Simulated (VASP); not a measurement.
A run of VASP 6.6.1:

The input INCAR:

```
PREC     = Accurate       # precision mode
ENCUT    = 520            # plane-wave cutoff, eV
EDIFF    = 1E-6           # SCF threshold, eV
ISMEAR   = -1             # smearing method
SIGMA    = 0.01           # smearing width, eV
LREAL    = False          # projectors in reciprocal space
LASPH    = True           # aspherical terms in the spheres
NELM     = 120            # most SCF steps
ALGO     = Normal         # electronic algorithm
ISIF     = 2              # what is computed and relaxed
LWAVE    = False          # write WAVECAR
LCHARG   = False          # write CHGCAR
GGA      = PE             # functional
NBANDS   = 149            # bands
GGA_COMPAT= False
```

Contents of KPOINTS:

```
Automatic mesh
0
Gamma
  1 1 1
```

POSCAR

```
Ga12O17
1.0
    0.0000000000      9.2496621800      0.0000000000
   -1.3977182400      0.0000000000      5.7085775500
    6.2279771500     -1.5416103600      0.0067278600
Ga O
12 17
Direct
    0.1171347401      0.6910271082      0.6838970489
    0.2099069914      0.3044517495      0.3122207607
    0.3052087063      0.2137430944      0.8225453463
    0.0305801109      0.7864255451      0.1700077414
    0.4502795048      0.6960232448      0.7068117430
    0.5602938653      0.3021746858      0.3135279759
    0.6379364219      0.2117705048      0.8193765607
    0.3650490647      0.7869701792      0.2113157358
    0.7818808496      0.6870139002      0.6823674457
    0.8860898161      0.3129224769      0.3164116384
    0.9699981715      0.2081661090      0.8196697651
    0.6966977480      0.7881666488      0.1772573782
    0.1735076804      0.7396886229      0.0084920479
    0.1656943279      0.2648091832      0.9900981453
    0.2791979597      0.4373977613      0.6395732889
    0.0636963380      0.5685788698      0.3530733984
    0.0494797043      0.1011180699      0.3152051659
    0.2837522442      0.8982431071      0.6772680235
    0.4985078804      0.7385515060      0.0222141006
    0.5005273290      0.2635456405      0.9921837219
    0.5992548724      0.4346156296      0.6374945022
    0.3847859284      0.1231398134      0.3156762968
    0.6150783279      0.8939340443      0.6876158688
    0.8337190191      0.7351759388      0.0055203830
    0.8325422209      0.2624599629      0.9922839999
    0.9393129935      0.4289851267      0.6422750501
    0.7246178298      0.5669385819      0.3539222036
    0.7221040342      0.1016111937      0.3205507616
    0.9493809772      0.8926739119      0.6859160697
```

Potentials or basis: VASP PAW PBE potentials, release 64 (Ga_d, O).

Run with:

```console
$ cat potpaw_PBE.64/Ga_d/POTCAR potpaw_PBE.64/O/POTCAR > POTCAR
$ mpirun -np 1 vasp_gam > vasp.out
```

Hardware: 1 thread of Intel Xeon 8481C (shared host).

How long does it take, and how much memory?

It took 2.6 min on 1 thread of Intel Xeon 8481C (shared host), peak memory 0.36 GiB. Counts: scf iterations 19, k points 1.
